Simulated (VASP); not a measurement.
# YAl3N4 (Cm) in VASP: further runs, part 2 of 2

VASP 6.6.1. The steps go on from the part before.

## 3. Single point, PBE

This run uses another cell than the first one, of 12.45 Å³/atom.

Contents of INCAR:

```
SYSTEM = YAl3N4
  PREC = Accurate
  ENCUT = 600
  EDIFF = 1E-6
  ISMEAR = 0
  SIGMA = 0.1
  LREAL = .FALSE.
  LASPH = .TRUE.
  NELM = 120
  ALGO = Normal
  ISIF = 2
  LWAVE = .FALSE.
  LCHARG = .FALSE.
  GGA = PE
  NBANDS = 30
  GGA_COMPAT = .FALSE.
```

Contents of KPOINTS:

```
regular mesh
0
G
  6 6 6
  0 0 0
```

Contents of POSCAR:

```
YAl3N4
1.0
   -3.2938502110      0.0000000000      0.0000000000
    0.0000000000      5.7633686779      0.0297610321
    1.6469251055     -2.9088211365     -5.2595674865
Y Al N
1 3 4
Direct
    0.0036399965      0.3294610000      0.0072799929
    0.5024084337      0.8402730713      0.0048168674
    0.7549690181      0.4175191715      0.5099380362
    0.2403458361      0.9158035485      0.4806916721
    0.7920914439      0.1213029900      0.5841828878
    0.3082358047      0.6470956294      0.6164716094
    0.5770267763      0.2103294616      0.1540535526
    0.0572826907      0.7542151278      0.1145653814
```

Potentials or basis: VASP PAW PBE potentials, release 64 (Y_sv, Al, N).

On the command line:

```bash
> cat potpaw_PBE.64/Y_sv/POTCAR potpaw_PBE.64/Al/POTCAR potpaw_PBE.64/N/POTCAR > POTCAR
> mpirun -np 1 vasp_std > vasp.out
```

OUTCAR:

```text
SYSTEM = YAl3N4
   PREC = Accurate
   ENCUT = 600
   EDIFF = 1E-6
   ISMEAR = 0
   LREAL = .FALSE.
   LASPH = .TRUE.
   NELM = 120
   ISIF = 2
   GGA = PE

 ion  position               nearest neighbor table
   1  0.004  0.329  0.007-   7 2.13   7 2.13   8 2.21   5 2.22   4 3.18   3 3.26   3 3.26   2 3.26
                             2 3.26   3 3.27   4 3.32   4 3.32   2 3.38   2 3.38
   2  0.502  0.840  0.005-   7 1.87   8 1.93   8 1.93   6 2.04   4 3.14   4 3.14   3 3.23   3 3.23
                             3 3.23   1 3.26   1 3.26   1 3.38   1 3.38
   3  0.755  0.418  0.510-   7 1.87   5 1.96   6 2.01   6 2.01   2 3.23   2 3.23   2 3.23   1 3.26
                             1 3.26   4 3.26   4 3.26   1 3.27
[... 1015 lines left out ...]
  external PRESSURE =      -2.1159485 kB  Pullay stress =       0.0000000 kB

 VOLUME and BASIS-vectors are now :
 -----------------------------------------------------------------------------
  energy-cutoff  :      600.00
  volume of cell :       99.56
      direct lattice vectors                 reciprocal lattice vectors
    -3.293850211  0.000000000  0.000000000    -0.303596076  0.000492304 -0.095337122
     0.000000000  5.763368678  0.029761032     0.000000000  0.174006576 -0.096234911
     1.646925106 -2.908821136 -5.259567486     0.000000000  0.000984609 -0.190674243

 POSITION                                       TOTAL-FORCE (eV/Angst)
 -----------------------------------------------------------------------------------
     -0.00000      1.87763     -0.02848        -0.000000     -0.015124     -0.003587
     -1.64693      4.82879     -0.00033         0.000000      0.002352      0.002665
     -1.64693      0.92300     -2.66963        -0.000000      0.001792     -0.014917
     -0.00000      3.87987     -2.50098        -0.000000      0.017000     -0.011804
     -1.64693     -1.00017     -3.06894         0.000000     -0.034888     -0.002895
      0.00000      1.93625     -3.22312         0.000000      0.026033     -0.005160
     -1.64693      0.76409     -0.80400         0.000000      0.012118      0.037373
      0.00000      4.01357     -0.58012         0.000000     -0.009284     -0.001676
 -----------------------------------------------------------------------------------
    total drift:                                0.000027     -0.000493     -0.000709

  FREE ENERGIE OF THE ION-ELECTRON SYSTEM (eV)
  ---------------------------------------------------
  free  energy   TOTEN  =       -60.9327562359 eV

  energy  without entropy=      -60.9327562359  energy(sigma->0) =      -60.93275624
```

OSZICAR:

```text
N       E                     dE             d eps       ncg     rms          rms(c)
DAV:   1     0.204872735091E+03    0.20487E+03   -0.20926E+04  4080   0.139E+03
DAV:   2    -0.537075982441E+02   -0.25858E+03   -0.24849E+03  5128   0.305E+02
DAV:   3    -0.717041179801E+02   -0.17997E+02   -0.17893E+02  5890   0.786E+01
DAV:   4    -0.723434161205E+02   -0.63930E+00   -0.63802E+00  6180   0.115E+01
DAV:   5    -0.723526601503E+02   -0.92440E-02   -0.92435E-02  5236   0.143E+00    0.449E+01
DAV:   6    -0.606989881146E+02    0.11654E+02   -0.46392E+01  4944   0.373E+01    0.349E+01
DAV:   7    -0.609520284011E+02   -0.25304E+00   -0.36327E+00  5252   0.906E+00    0.215E+01
DAV:   8    -0.609787237547E+02   -0.26695E-01   -0.74767E-01  4800   0.507E+00    0.313E+00
DAV:   9    -0.609311006638E+02    0.47623E-01   -0.25079E-01  4930   0.267E+00    0.584E-01
DAV:  10    -0.609327474754E+02   -0.16468E-02   -0.19728E-02  4826   0.871E-01    0.390E-01
DAV:  11    -0.609326825740E+02    0.64901E-04   -0.29948E-03  5368   0.334E-01    0.146E-01
DAV:  12    -0.609327561945E+02   -0.73620E-04   -0.57969E-04  6192   0.169E-01    0.583E-02
DAV:  13    -0.609327524805E+02    0.37140E-05   -0.97097E-05  5026   0.598E-02    0.271E-02
DAV:  14    -0.609327559412E+02   -0.34607E-05   -0.29308E-05  5592   0.355E-02    0.106E-02
DAV:  15    -0.609327562359E+02   -0.29468E-06   -0.44007E-06  4908   0.154E-02
   1 F= -.60932756E+02 E0= -.60932756E+02  d E =-.973726E-13
```

It took 6.3 min on 1 thread of Oxide Virtual Turin-like, shared host; peak memory 0.36 GiB.

What came out:

- Free energy: -60.9328 eV
- Pressure: -0.2 GPa
- Largest force: 0.039 eV/Å
- Band gap on the k mesh: 2.40 eV (least direct gap 2.94 eV)

Forces on the atoms (eV/Å):
```
Y    0.000 -0.015 -0.004
Al   0.000  0.002  0.003
Al   0.000  0.002 -0.015
Al   0.000  0.017 -0.012
N    0.000 -0.035 -0.003
N    0.000  0.026 -0.005
N    0.000  0.012  0.037
N    0.000 -0.009 -0.002
```

## 4. Single point, PBE

This run uses another cell than the first one, of 12.45 Å³/atom.

Contents of INCAR:

```
SYSTEM = YAl3N4
  ALGO = Normal
  EDIFF = 1E-6
  ENCUT = 600
  GGA = PE
  GGA_COMPAT = .False.
  ISIF = 2
  ISMEAR = 0
  LASPH = .True.
  LCHARG = .True.
  LELF = .True.
  LREAL = .False.
  LVHAR = .True.
  LWAVE = .False.
  NBANDS = 30
  NELM = 120
  PREC = Accurate
  SIGMA = 0.02
```

Contents of KPOINTS:

```
k-points
0
Gamma
  8 6 8
  0 0 0
```

Contents of POSCAR:

```
YAl3N4
1.0
   -3.2934736993      0.0000000000      0.0000000000
    0.0000000000      5.7656701688      0.0277501732
    1.6467368496     -2.9081481634     -5.2594656682
Y Al N
1 3 4
Direct
    0.0037356280      0.3294470230      0.0074712560
    0.5023731152      0.8402288938      0.0047462304
    0.7550113089      0.4175604370      0.5100226179
    0.2403613939      0.9160559872      0.4807227878
    0.7921180913      0.1210936877      0.5842361825
    0.3081710010      0.6473758060      0.6163420019
    0.5769293780      0.2100895289      0.1538587561
    0.0573000836      0.7541486365      0.1146001671
```

On the command line:

```bash
> cat potpaw_PBE.64/Y_sv/POTCAR potpaw_PBE.64/Al/POTCAR potpaw_PBE.64/N/POTCAR > POTCAR
> mpirun -np 1 vasp_std > vasp.out
```

Wall time 10 min (1 thread of Oxide Virtual Turin-like, shared host); peak memory 0.5 GiB.

Results (log left out):

| Item | Value |
| --- | --- |
| Free energy | -60.9337 eV |
| Pressure | -0.3 GPa |
| Largest force | 0.012 eV/Å |
| Band gap on the k mesh | 2.40 eV (least direct gap 2.93 eV) |

Forces in eV/Å, atoms in the order of the input:
```
Y    0.000  0.009  0.007
Al   0.000 -0.001  0.004
Al   0.000  0.003 -0.001
Al   0.000 -0.002 -0.003
N    0.000 -0.001 -0.012
N    0.000 -0.001 -0.006
N    0.000  0.003  0.005
N    0.000 -0.009  0.005
```

Levels at points of the mesh, in eV from the valence-band top:
```
           k point  band 18  band 19  band 20  band 21  band 22  band 23
(0.00, 0.00, 0.00)    -0.81    -0.79    -0.54     2.40     3.98     4.06
(0.50, 0.00, 0.00)    -1.10    -0.55    -0.28     4.15     4.49     4.76
(0.00, 0.50, 0.00)    -0.95    -0.59    -0.46     3.75     4.74     5.06
(0.50, 0.50, 0.00)    -1.32    -0.33     0.00     3.65     4.18     4.31
(0.00, 0.00, 0.50)    -0.85    -0.66    -0.66     3.63     3.93     4.53
(0.00, 0.50, 0.50)    -1.26    -0.41    -0.24     3.94     4.66     5.00
```

A k mesh can miss the band edges.

## 5. Overview

```tsv
cell	k mesh	smearing	gap on the mesh (eV)	pressure (GPa)	largest force (eV/Å)
a = 3.284, b = 5.688, c = 6.139 Å, angles 117.6, 105.5, 90.0°, 8 atoms, atomic positions A	6 × 6 × 6	gaussian 0.1 eV	2.28	11.2	6.35
a = 3.294, b = 5.763, c = 6.232 Å, angles 118.1, 105.3, 90.0°, 8 atoms, atomic positions B	6 × 6 × 6	gaussian 0.1 eV	2.40	-0.2	0.04
a = 3.293, b = 5.766, c = 6.231 Å, angles 118.1, 105.3, 90.0°, 8 atoms, atomic positions C	8 × 6 × 8	gaussian 0.02 eV	2.40	-0.3	0.01
```

Alike in all rows: task single point; level PBE; potentials or basis VASP PAW PBE potentials, release 64 (Y_sv, Al, N); no spin polarisation; cutoff (eV) 600.

Caveats: the cell stands under pressure (at least some runs); forces of over 1 eV/Å act on the atoms, so gaps and moduli don't describe the material at rest (at least some runs).

Absolute energies hang on the potentials; compare differences alone.
